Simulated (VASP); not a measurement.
Write the native input for VASP 6.6.1 that does the following.

```
Task                   : relaxation of cell and atoms
Functional             : LDA
Potentials or basis    : VASP PAW LDA potentials, release 64 (Hg, W_sv)
Cutoff                 : 600 eV
k mesh                 : 11 × 11 × 10
Occupations            : gaussian, width 0.0628 eV
Spin                   : no spin polarisation
Dipole correction      : no
Further INCAR settings : ALGO = Normal; EDIFF = 1e-06; IBRION = 2; EDIFFG = -0.03; NSW = 60; ISIF = 3
```

The structure of HgW lies in POSCAR:

```
HgW
1.0
    1.7563379500      3.0420619000      0.0000000000
   -1.7563379500      3.0420619000      0.0000000000
    0.0000000000      0.0000000000      3.4397480100
Hg W
1 1
Direct
    0.0000000000      0.0000000000      0.0000000000
    0.3333000000      0.3334000000      0.5000000000
```

These files were run (other wordings do the same):

INCAR

```
PREC = Accurate ; ENCUT = 600
EDIFF = 1E-6 ; ISMEAR = 0
SIGMA = 0.0628 ; LREAL = False
LASPH = True ; NELM = 100
ALGO = Normal ; ISIF = 3
LWAVE = False ; LCHARG = False
GGA = CA ; IBRION = 2
NSW = 60 ; EDIFFG = -0.03
```

KPOINTS

```
Automatic mesh
0
Gamma
  11 11 10
```

Potentials or basis: VASP PAW LDA potentials, release 64 (Hg, W_sv).

Launch:

```console
$ cat potpaw_LDA.64/Hg/POTCAR potpaw_LDA.64/W_sv/POTCAR > POTCAR
$ mpirun -np 1 vasp_std > vasp.out
```

It gave:

```
Relaxed volume                        : 17.29 Å³/atom
Relaxed cell                          : a = 2.885 Å, b = 2.889 Å, c = 4.788 Å, α = 90.00°, β = 90.00°, γ = 60.04°
Space group after relaxing (to 0.1 Å) : P-6m2 (No. 187)
Energy gained by relaxing             : 1016.1 meV/atom
Ionic steps                           : 13
Pressure after relaxing               : 0.1 GPa
Band gap on the k mesh                : zero (bands 13 and 14 overlap by 0.56 eV)
```

Caveat: a cell axis changed by over 15 % at a fixed basis, so the end point is rough; spin-orbit coupling is left out, which moves the levels of the heavy elements.

Run time: 26 min on 1 thread of Intel(R) Xeon(R) Platinum 8259CL CPU @ 2.50GHz (Skylake/Cascade Lake), with other jobs on the host, peak memory 0.3 GiB.
